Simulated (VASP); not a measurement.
Set up this calculation in VASP 6.6.1, as the native input.

| Quantity | Value |
| --- | --- |
| Task | single point |
| Functional | RPBE |
| Potentials or basis | VASP PAW PBE potentials, release 64 (S, H) |
| Cutoff | 400 eV |
| k mesh | 1 × 1 × 1 |
| Occupations | gaussian, width 0.005 eV |
| Spin | no spin polarisation |
| Dipole correction | no |
| Further INCAR settings | ALGO = Normal; EDIFF = 1e-06; NBANDS = 11; NELMDL = -8 |

The structure of SH2 lies in POSCAR:

```
H2S
1.0
   12.3255669104      0.0000000000      0.0000000000
    0.0000000000     12.8255669104      0.0000000000
    0.0000000000      0.0000000000     13.3255669104
S H
1 2
Direct
    0.5294691500      0.5110600700      0.4594833100
    0.5162436300      0.4312875900      0.5244762600
    0.4663476000      0.5742980600      0.5158113300
```

One way to write it, as run:

INCAR

```
SYSTEM = H2S
  ALGO = Normal
  EDIFF = 1E-6
  ENCUT = 400
  GGA = RP
  GGA_COMPAT = .FALSE.
  ISIF = 2
  ISMEAR = 0
  LASPH = .TRUE.
  LCHARG = .TRUE.
  LELF = .TRUE.
  LREAL = .FALSE.
  LVHAR = .TRUE.
  LWAVE = .FALSE.
  NBANDS = 11
  NELM = 120
  NELMDL = -8
  PREC = Accurate
  SIGMA = 0.005
```

KPOINTS

```
k-points
0
G
  1 1 1
  0 0 0
```

Potentials or basis: VASP PAW PBE potentials, release 64 (S, H).

Launch:

```sh
$ cat potpaw_PBE.64/S/POTCAR potpaw_PBE.64/H/POTCAR > POTCAR
$ mpirun -np 1 vasp_gam > vasp.out
```

Results of the run:

| Item | Value |
| --- | --- |
| Largest force | 0.036 eV/Å |
| Gap between the frontier levels | 5.29 eV |

Caveat: the PAW data sets were made with another functional, which shifts forces and pressure a little.

Wall time 100 s on 1 thread of AMD EPYC 7R43 64-Core Processor (Zen 3), on a shared host, peak memory 0.87 GiB.
